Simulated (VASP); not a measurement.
# C (Cmmm) in VASP: a series of runs

Runs on C. Level: r2SCAN. Tasks: single point.

All numbers are computed with VASP 6.6.1; they aren't measurements. Logs are shortened: lines on timing, memory, paths and dates and some standing lists are left out, and cuts for length are marked.

**1. The cell of the first run**

Symmetry: Cmmm, No. 65, orthorhombic system. The conventional cell has a = 3.605 Å, b = 8.739 Å, c = 2.505 Å, α = 90.00°, β = 90.00°, γ = 90.00°. Within 1.8 Å of C (site symmetry m) lie 4 C at 1.34 to 1.53 Å. Within 1.8 Å of C (site symmetry m) lie 4 C at 1.33 to 1.56 Å.

**2. Single point, r2SCAN (strain -0.1500 x Voigt [1, 0, 0, 0, 0, 0])**

POSCAR

```
C
1.0
    1.8025087638     -4.3694582406      0.0000000000
    1.8025087638      4.3694582406      0.0000000000
    0.0000000000      0.0000000000      2.5047085935
C
8
Direct
    0.6481731446      0.9813388589      0.0000000000
    0.3518268554      0.0186611411      0.0000000000
    0.0186611411      0.3518268554      0.0000000000
    0.9813388589      0.6481731446      0.0000000000
    0.4047354045      0.2263276525      0.5000000000
    0.5952645955      0.7736723475      0.5000000000
    0.7736723475      0.5952645955      0.5000000000
    0.2263276525      0.4047354045      0.5000000000
```

INCAR.step1

```
SYSTEM = C
ALGO = Normal
EDIFF = 1E-4
ENCUT = 520
GGA = PE
ISMEAR = 0
LASPH = .True.
LCHARG = .False.
LREAL = .False.
LWAVE = .True.
NBANDS = 26
NELM = 80
PREC = Accurate
SIGMA = 0.05
```

INCAR.step2

```
SYSTEM = C
ALGO = Normal
EDIFF = 1E-6
ENCUT = 520
ISIF = 2
ISMEAR = 0
ISTART = 1
LASPH = .True.
LCHARG = .False.
LMIXTAU = .True.
LREAL = .False.
LWAVE = .False.
METAGGA = R2SCAN
NBANDS = 26
NELM = 80
PREC = Accurate
SIGMA = 0.05
```

KPOINTS

```
k-points
0
Gamma
  6 6 10
  0 0 0
```

Potentials or basis: VASP PAW PBE potentials, release 64 (C).

Run with:

```
$ cat potpaw_PBE.64/C/POTCAR > POTCAR
$ cp INCAR.step1 INCAR
$ mpirun -np 1 vasp_std > vasp.out
$ cp INCAR.step2 INCAR
$ mpirun -np 1 vasp_std > vasp.out
```

OUTCAR:

```text
SYSTEM = C
   EDIFF = 1E-6
   ENCUT = 520
   ISIF = 2
   ISMEAR = 0
   ISTART = 1
   LASPH = .True.
   LREAL = .False.
   METAGGA = R2SCAN
   NELM = 80
   PREC = Accurate

 ion  position               nearest neighbor table
   1  0.648  0.981  0.000-   3 1.34   6 1.50   6 1.50   2 1.53
   2  0.352  0.019  0.000-   4 1.34   5 1.50   5 1.50   1 1.53
   3  0.019  0.352  0.000-   1 1.34   8 1.50   8 1.50   4 1.53
   4  0.981  0.648  0.000-   2 1.34   7 1.50   7 1.50   3 1.53
   5  0.405  0.226  0.500-   7 1.33   2 1.50   2 1.50   8 1.56   6 2.05
   6  0.595  0.774  0.500-   8 1.33   1 1.50   1 1.50   7 1.56   5 2.05
   7  0.774  0.595  0.500-   5 1.33   4 1.50   4 1.50   6 1.56   8 2.05
   8  0.226  0.405  0.500-   6 1.33   3 1.50   3 1.50   5 1.56   7 2.05

  LATTYP: Found a base centered orthorhombic cell.
 ALAT       =     3.6050175276
 B/A-ratio  =     2.4240981949
 C/A-ratio  =     0.6947840265

  Lattice vectors:

 A1 = (   1.8025087638,  -4.3694582406,   0.0000000000)
 A2 = (   1.8025087638,   4.3694582406,   0.0000000000)
 A3 = (   0.0000000000,   0.0000000000,   2.5047085935)

Analysis of symmetry for initial positions (statically):
=====================================================================
 Subroutine PRICEL returns:
 Original cell was already a primitive cell.

 Routine SETGRP: Setting up the symmetry group for a
 base centered orthorhombic supercell.

 Subroutine GETGRP returns: Found  8 space group operations
 (whereof  8 operations were pure point group operations)
 out of a pool of  8 trial point group operations.

The static configuration has the point symmetry D_2h.

Analysis of symmetry for dynamics (positions and initial velocities):
=====================================================================
 Subroutine PRICEL returns:
 Original cell was already a primitive cell.

 Routine SETGRP: Setting up the symmetry group for a
 base centered orthorhombic supercell.

 Subroutine GETGRP returns: Found  8 space group operations
 (whereof  8 operations were pure point group operations)
 out of a pool of  8 trial point group operations.

The dynamic configuration has the point symmetry D_2h.

 Subroutine INISYM returns: Found  8 space group operations
 (whereof  8 operations are pure point group operations),
 and found     1 'primitive' translations

----------------------------------------------------------------------------------------

                                     Primitive cell

  volume of cell :      39.4541

  direct lattice vectors                    reciprocal lattice vectors
     1.802508764 -4.369458241  0.000000000     0.277391162 -0.114430662  0.000000000
     1.802508764  4.369458241  0.000000000     0.277391162  0.114430662  0.000000000
     0.000000000  0.000000000  2.504708594     0.000000000  0.000000000  0.399248041

  length of vectors
     4.726648195  4.726648195  2.504708594     0.300067048  0.300067048  0.399248041

  position of ions in fractional coordinates (direct lattice)
     0.648173145  0.981338859  0.000000000
     0.351826855  0.018661141  0.000000000
     0.018661141  0.351826855  0.000000000
     0.981338859  0.648173145  0.000000000
     0.404735405  0.226327652  0.500000000
     0.595264595  0.773672348  0.500000000
     0.773672348  0.595264595  0.500000000
     0.226327652  0.404735405  0.500000000

  ion indices of the primitive-cell ions
   primitive index   ion index
                 1           1
                 2           2
                 3           3
                 4           4
                 5           5
                 6           6
                 7           7
                 8           8

----------------------------------------------------------------------------------------

 KPOINTS: k-points

Automatic generation of k-mesh.
 Grid dimensions read from file:
 generate k-points for:    6    6   10

 Generating k-lattice:

  Cartesian coordinates                     Fractional coordinates (reciprocal lattice)
     0.046231860 -0.019071777  0.000000000     0.166666667 -0.000000000  0.000000000
     0.046231860  0.019071777  0.000000000    -0.000000000  0.166666667  0.000000000
     0.000000000  0.000000000  0.039924804     0.000000000  0.000000000  0.100000000

  Length of vectors
     0.050011175  0.050011175  0.039924804

  Shift w.r.t. Gamma in fractional coordinates (k-lattice)
     0.000000000  0.000000000  0.000000000

 Subroutine IBZKPT returns following result:
 ===========================================

 Found     78 irreducible k-points:

 Following reciprocal coordinates:
            Coordinates               Weight
  0.000000  0.000000  0.000000      1.000000
  0.166667  0.000000  0.000000      4.000000
  0.333333 -0.000000  0.000000      4.000000
  0.500000  0.000000  0.000000      2.000000
  0.166667  0.166667  0.000000      2.000000
  0.333333  0.166667  0.000000      4.000000
[... 16 lines left out ...]
  0.333333  0.333333  0.100000      4.000000
  0.500000  0.333333  0.100000      8.000000
 [... further k-points ...]
   k-points           NKPTS =     78   k-points in BZ     NKDIM =     78   number of bands    NBANDS=     26
   number of dos      NEDOS =    301   number of ions     NIONS =      8
   total plane-waves  NPLWV =  25920
   dimension x,y,z NGX =    36 NGY =   36 NGZ =   20
   dimension x,y,z NGXF=    72 NGYF=   72 NGZF=   40
   ions per type =               8
   NGX,Y,Z   is equivalent  to a cutoff of  12.66, 12.66, 13.27 a.u.
   NGXF,Y,Z  is equivalent  to a cutoff of  25.32, 25.32, 26.55 a.u.
 SYSTEM =  C
   PREC   = accura    normal or accurate (medium, high low for compatibility)
   ISTART =      1    job   : 0-new  1-cont  2-samecut
   ICHARG =      0    charge: 1-file 2-atom 10-const
   ISPIN  =      1    spin polarized calculation?
   LNONCOLLINEAR =      F non collinear calculations
   LSORBIT =      F    spin-orbit coupling
   LASPH  =      T    aspherical Exc in radial PAW
   ENCUT  =  520.0 eV  38.22 Ry    6.18 a.u.   8.79  8.79  4.66*2*pi/ulx,y,z
   NELM   =     80;   NELMIN=  2; NELMDL=  0     # of ELM steps
   EDIFF  = 0.1E-05   stopping-criterion for ELM
   LREAL  =      F    real-space projection
   EDIFFG = 0.1E-04   stopping-criterion for IOM
   NSW    =      0    number of steps for IOM
   IBRION =     -1    ionic relax: 0-MD 1-quasi-New 2-CG
   NFREE  =      0    steps in history (QN), initial steepest desc. (CG)
   ISIF   =      2    stress and relaxation
   ISYM   =      2    0-nonsym 1-usesym 2-fastsym
   POTIM  = 0.5000    time-step for ionic-motion
   TEBEG  =    0.0;   TEEND  =   0.0 temperature during run
   PSTRESS=    0.0 pullay stress
   NELECT =      32.0000    total number of electrons
   NUPDOWN=      -1.0000    fix difference up-down
   EMIN   =  10.00;   EMAX   =-10.00  energy-range for DOS
   EFERMI =   0.00;   METHOD = LEGACY
   ISMEAR =     0;   SIGMA  =   0.05  broadening in eV -4-tet -1-fermi 0-gaus
   EFERMI_NEDOS =   21; number of points for ismear=-14 and -15
   IALGO  =     38    algorithm
   IMIX   =      4    mixing-type and parameters
     AMIX     =   0.40;   BMIX     =  1.00
     AMIX_MAG =   1.60;   BMIX_MAG =  1.00
  volume/ion in A,a.u.               =       4.93        33.28
  Fermi-wavevector in a.u.,A,eV,Ry     =   1.526725  2.885092 31.713665  2.330889
  Thomas-Fermi vector in A             =   2.634719
   LORBIT       =      0    0 simple, 1 ext, 2 COOP (PROOUT), +10 PAW based schemes
   METAGGA = R2SCAN    functional components
   LHFCALC =     F    Hartree Fock is set to
   AEXX    =    0.0000 exact exchange contribution
   IVDW    =     0    specifies the selected vdW correction
   LEPSILON=     F    determine dielectric tensor
   LRPA    =     F    only Hartree local field effects (RPA)
 non-spin polarized calculation
 Gauss-broadening in eV      SIGMA  =   0.05
  energy-cutoff  :      520.00
  volume of cell :       39.45
 maximum number of plane-waves:      1098
   NGX = 17   NGY = 17   NGZ =  9

 number of electron      32.0000003 magnetization

 Free energy of the ion-electron system (eV)
  ---------------------------------------------------
  ext. energy  EPLUGINS =         0.00000000
  ---------------------------------------------------
  free energy    TOTEN  =       -71.48007163 eV

  energy without entropy =      -71.48007163  energy(sigma->0) =      -71.48007163

 E-fermi :  13.3966     XC(G=0): -14.9592

 val. band max:       13.1220838815   @ k =   0.5000   0.5000   0.0000
 cond. band min:      14.3746956895   @ k =   0.5000   0.5000   0.5000
 fundamental gap:      1.2526118081
 Fermi energy:        13.3965668776

 k-point     1 :       0.0000    0.0000    0.0000
  band No.  band energies     occupation
      1     -13.2320      2.00000
      2      -8.0087      2.00000
      3      -6.5264      2.00000
      4      -3.0370      2.00000
      5      -2.5999      2.00000
      6      -1.9708      2.00000
[... 18 lines left out ...]
     25      25.5259      0.00000
     26      25.9442      0.00000

 k-point     2 :       0.1667    0.0000    0.0000
  band No.  band energies     occupation
      1     -12.9418      2.00000
      2      -8.1985      2.00000
      3      -6.5181      2.00000
      4      -5.3379      2.00000
      5      -3.3337      2.00000
      6       0.0212      2.00000
[... 18 lines left out ...]
     25      24.1690      0.00000
     26      26.2241      0.00000

 k-point     3 :       0.3333   -0.0000    0.0000
  band No.  band energies     occupation
      1     -12.0946      2.00000
      2      -8.7234      2.00000
      3      -7.8890      2.00000
      4      -6.3716      2.00000
      5      -2.7845      2.00000
      6       1.9116      2.00000
[... 572 lines left out ...]
 k-point    23 :       0.3333    0.3333    0.1000
  band No.  band energies     occupation
      1     -10.7338      2.00000
      2     -10.5233      2.00000
      3      -8.5564      2.00000
      4      -4.1118      2.00000
      5      -1.3126      2.00000
      6       1.1661      2.00000
[... 18 lines left out ...]
     25      22.1056      0.00000
     26      23.7302      0.00000

 k-point    24 :       0.5000    0.3333    0.1000
  band No.  band energies     occupation
      1     -11.7342      2.00000
      2     -10.7365      2.00000
      3      -6.5620      2.00000
      4      -2.5733      2.00000
      5      -1.4804      2.00000
      6       0.5294      2.00000
[... 18 lines left out ...]
     25      23.7204      0.00000
     26      23.9396      0.00000

 [... further k-points ...]

------------------------ aborting loop because EDIFF is reached ----------------------------------------

  FORCE on cell =-STRESS in cart. coord.  units (eV):
  Direction    XX          YY          ZZ          XY          YZ          ZX
  --------------------------------------------------------------------------------------
  -------------------------------------------------------------------------------------
  Total       82.9591647      2.6049973      1.4838414      0.0000000      0.0000000      0.0000000
  in kB     3368.8585281    105.7853891     60.2567753      0.0000000      0.0000000      0.0000000
  external PRESSURE =    1178.3002308 kB  Pullay stress =       0.0000000 kB

 VOLUME and BASIS-vectors are now :
 -----------------------------------------------------------------------------
  energy-cutoff  :      520.00
  volume of cell :       39.45
      direct lattice vectors                 reciprocal lattice vectors
     1.802508764 -4.369458241  0.000000000     0.277391162 -0.114430662  0.000000000
     1.802508764  4.369458241  0.000000000     0.277391162  0.114430662  0.000000000
     0.000000000  0.000000000  2.504708594     0.000000000  0.000000000  0.399248041

 POSITION                                       TOTAL-FORCE (eV/Angst)
 -----------------------------------------------------------------------------------
      2.93721      1.45575      0.00000        -3.461796      0.537605      0.000000
      0.66781     -1.45575      0.00000         3.461796     -0.537605      0.000000
      0.66781      1.45575      0.00000         3.461796      0.537605      0.000000
      2.93721     -1.45575      0.00000        -3.461796     -0.537605      0.000000
      1.13750     -0.77955      1.25235        -5.626126      0.506235      0.000000
      2.46752      0.77955      1.25235         5.626126     -0.506235      0.000000
      2.46752     -0.77955      1.25235         5.626126      0.506235      0.000000
      1.13750      0.77955      1.25235        -5.626126     -0.506235      0.000000
 -----------------------------------------------------------------------------------
    total drift:                                0.000000      0.000000     -0.000000

  FREE ENERGIE OF THE ION-ELECTRON SYSTEM (eV)
  ---------------------------------------------------
  free  energy   TOTEN  =       -71.4800716260 eV

  energy  without entropy=      -71.4800716260  energy(sigma->0) =      -71.48007163
```

It took 2.3 min on 1 thread of Intel Xeon Platinum 8488C (Sapphire Rapids), shared host; peak memory 0.19 GiB.

Results:

| Property | Result |
| --- | --- |
| Free energy | -71.4801 eV |
| Pressure | 117.8 GPa |
| Largest force | 5.649 eV/Å |
| Band gap on the k mesh | 1.25 eV (least direct gap 2.44 eV) |

Forces on the atoms (eV/Å):
```
C   -3.462  0.538  0.000
C    3.462 -0.538  0.000
C    3.462  0.538  0.000
C   -3.462 -0.538  0.000
C   -5.626  0.506  0.000
C    5.626 -0.506  0.000
C    5.626  0.506  0.000
C   -5.626 -0.506  0.000
```

Caveat: the cell differs from its parent crystal (strain -0.1500 x Voigt [1, 0, 0, 0, 0, 0]); the stress differs along the axes, from 6 to 337 GPa; the PAW data sets were made with another functional, which shifts forces and pressure a little. A k mesh can miss the band edges.

**3. Single point, r2SCAN (strain -0.1125 x Voigt [1, 0, 0, 0, 0, 0])**

POSCAR: that of step 2 with these lines changed.

```diff
@@ -2,4 +2,4 @@
 1.0
-    1.8025087638     -4.3694582406      0.0000000000
-    1.8025087638      4.3694582406      0.0000000000
+    1.8820312093     -4.3694582406      0.0000000000
+    1.8820312093      4.3694582406      0.0000000000
     0.0000000000      0.0000000000      2.5047085935
```

INCAR.step1

```
PREC     = Accurate       # precision mode
ENCUT    = 520            # plane-wave cutoff, eV
ISMEAR   = 0              # smearing method
SIGMA    = 0.05           # smearing width, eV
LREAL    = F              # projectors in reciprocal space
LASPH    = T              # aspherical terms in the spheres
NELM     = 100            # most SCF steps
NBANDS   = 26             # bands
GGA      = PE             # functional
ALGO     = Normal         # electronic algorithm
EDIFF    = 1E-4           # SCF threshold, eV
LWAVE    = T              # write WAVECAR
LCHARG   = F              # write CHGCAR
```

INCAR.step2

```
PREC     = Accurate       # precision mode
ENCUT    = 520            # plane-wave cutoff, eV
EDIFF    = 1E-6           # SCF threshold, eV
ISMEAR   = 0              # smearing method
SIGMA    = 0.05           # smearing width, eV
LREAL    = F              # projectors in reciprocal space
LASPH    = T              # aspherical terms in the spheres
NELM     = 100            # most SCF steps
ALGO     = Normal         # electronic algorithm
ISIF     = 2              # what is computed and relaxed
LWAVE    = F              # write WAVECAR
LCHARG   = T              # write CHGCAR
METAGGA  = R2SCAN         # meta-GGA
LMIXTAU  = T            
LELF     = T              # ELF
LVHAR    = T            
NBANDS   = 26             # bands
ISTART   = 1
```

KPOINTS

```
Automatic mesh
0
Gamma
  6 6 10
```

Potentials or basis: VASP PAW PBE potentials, release 64 (C).

Run with:

```
$ cat potpaw_PBE.64/C/POTCAR > POTCAR
$ cp INCAR.step1 INCAR
$ mpirun -np 1 vasp_std > vasp.out
$ cp INCAR.step2 INCAR
$ mpirun -np 1 vasp_std > vasp.out
```

Wall time 2.2 min (1 thread of Intel Xeon Platinum 8488C (Sapphire Rapids), shared host); peak memory 0.19 GiB.

It converged, with:

```
Free energy            : -74.4521 eV
Pressure               : 76.0 GPa
Largest force          : 3.293 eV/Å
Band gap on the k mesh : 2.19 eV (least direct gap 3.38 eV)
```

Forces on the atoms (eV/Å):
```
C   -1.704  0.389  0.000
C    1.704 -0.389  0.000
C    1.704  0.389  0.000
C   -1.704 -0.389  0.000
C   -3.276  0.329  0.000
C    3.276 -0.329  0.000
C    3.276  0.329  0.000
C   -3.276 -0.329  0.000
```

Stress tensor (GPa, compression positive):
```
215.25   0.00   0.00
  0.00   8.22   0.00
  0.00   0.00   4.52
```

Levels at points of the mesh, in eV from the valence-band top:
| k point | band 14 | band 15 | band 16 | band 17 | band 18 | band 19 |
| --- | --- | --- | --- | --- | --- | --- |
| (0.00, 0.00, 0.00) | -2.88 | -2.67 | -2.32 | 2.62 | 3.10 | 3.16 |
| (0.50, 0.00, 0.00) | -4.72 | -4.28 | -3.46 | 4.40 | 4.95 | 5.15 |
| (0.50, 0.50, 0.00) | -1.57 | -0.77 | 0.00 | 3.38 | 3.38 | 5.51 |
| (0.00, 0.00, 0.50) | -8.26 | -3.55 | -3.53 | 6.18 | 6.43 | 6.77 |
| (0.50, 0.00, 0.50) | -5.32 | -5.28 | -4.10 | 5.89 | 5.90 | 6.01 |
| (0.50, 0.50, 0.50) | -7.62 | -5.73 | -5.67 | 2.19 | 2.97 | 3.79 |

Caveat: the cell differs from its parent crystal (strain -0.1125 x Voigt [1, 0, 0, 0, 0, 0]); the stress differs along the axes, from 5 to 215 GPa; the PAW data sets were made with another functional, which shifts forces and pressure a little. A k mesh can miss the band edges.

[end of part 1 of 2]
